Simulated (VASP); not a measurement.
Write the native input for VASP 6.6.1 that does the following.

- Task: single point
- Functional: PBE
- Potentials or basis: VASP PAW PBE potentials, release 64 (Pb_d, Te)
- Cutoff: 520 eV
- k mesh: 11 × 11 × 11
- Occupations: fermi-dirac, width 0.1 eV
- Spin: no spin polarisation
- Dipole correction: no
- Further INCAR settings: ALGO = Normal; EDIFF = 1e-06; NBANDS = 17

The structure of TePb (CsCl type) lies in POSCAR:

```
TePb
1.0
    3.8047419538      0.0000000000      0.0000000000
    0.0000000000      3.8047419538      0.0000000000
    0.0000000000      0.0000000000      3.8047419538
Pb Te
1 1
Direct
    0.0000000000      0.0000000000      0.0000000000
    0.5000000000      0.5000000000      0.5000000000
```

One way to write it, as run:

INCAR

```
SYSTEM = TePb
  PREC = Accurate
  ENCUT = 520
  EDIFF = 1E-6
  ISMEAR = -1
  SIGMA = 0.1
  LREAL = .False.
  LASPH = .True.
  NELM = 100
  ALGO = Normal
  ISIF = 2
  LWAVE = .False.
  LCHARG = .False.
  GGA = PE
  NBANDS = 17
```

KPOINTS

```
regular mesh
0
Gamma
  11 11 11
  0 0 0
```

Potentials or basis: VASP PAW PBE potentials, release 64 (Pb_d, Te).

Command:

```sh
$ cat potpaw_PBE.64/Pb_d/POTCAR potpaw_PBE.64/Te/POTCAR > POTCAR
$ mpirun -np 1 vasp_std > vasp.out
```

It gave:

The pressure is 8.1 GPa and the band gap on the k mesh is zero (bands 10 and 11 overlap by 1.52 eV).

Caveat: the cell stands under pressure; spin-orbit coupling is left out, which moves the levels of the heavy elements.

Wall time 43 s on 1 thread of Intel(R) Xeon(R) Platinum 8259CL CPU @ 2.50GHz (Skylake/Cascade Lake), with other jobs on the host, peak memory 0.19 GiB.
